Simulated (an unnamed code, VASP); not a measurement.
**Two plane-wave programs on Bi2Se3**

```
CELL_PARAMETERS angstrom
2.00905 1.15992 9.46169
-2.00905 1.15992 9.46169
0.00000 -2.31985 9.46169
ATOMIC_POSITIONS crystal
Bi 0.40120 0.40120 0.40120
Bi 0.59880 0.59880 0.59880
Se 0.20936 0.20936 0.20936
Se 0.79064 0.79064 0.79064
Se 0.00000 0.00000 0.00000
```

Change from the starting cell: hydrostatic strain -3.0%.

Alike in both runs: task single point; functional PBE; k mesh 8 × 8 × 8; occupations fermi-dirac, width 0.02 eV; no spin polarisation.

```csv
,VASP,unnamed code
version,VASP 6.6.1,unnamed code
potentials or method,"VASP PAW PBE potentials, release 64 (Bi_d, Se)","plane waves, PAW"
plane-wave cutoff (eV),520,420
valence electrons in the cell,48,78
```

|  | VASP | unnamed code | unnamed code less VASP |
| --- | --- | --- | --- |
| pressure (GPa) | 6.8 | 6.7 | -0.04 |
| traceless stress, the component that is largest in VASP (GPa) | -0.92 | -0.93 | -0.004 |
| rms of the force components (eV/Å) | 0.108 | 0.101 | -0.0068 |

Atom by atom the forces differ by 0.007 eV/Å (rms over components). VASP's potentials hold 48 valence electrons a cell and the unnamed code's 78, so a difference there can come from the potentials and not from the codes.

Spin-orbit coupling is off throughout.

Run times:

|  | VASP | unnamed code |
| --- | --- | --- |
| wall time | not given | 7.9 s |
| run on | 1 core | 2 threads |
| processor | Intel Xeon Platinum 8488C (Sapphire Rapids) | AMD EPYC 7R13 (Zen 3) |
| launch command | `mpirun -np 1 vasp_std > vasp.out` | `dft run input.yaml --threads 2 --pin off --max-ram 20275MiB --backend cpu --events-out ev --progress --plain --runs-dir out` |

Each time is that of a single run on a shared host, so it is rough. A run may also have computed things that aren't shown. The unnamed code was a development build. These times show the scale of the cost.
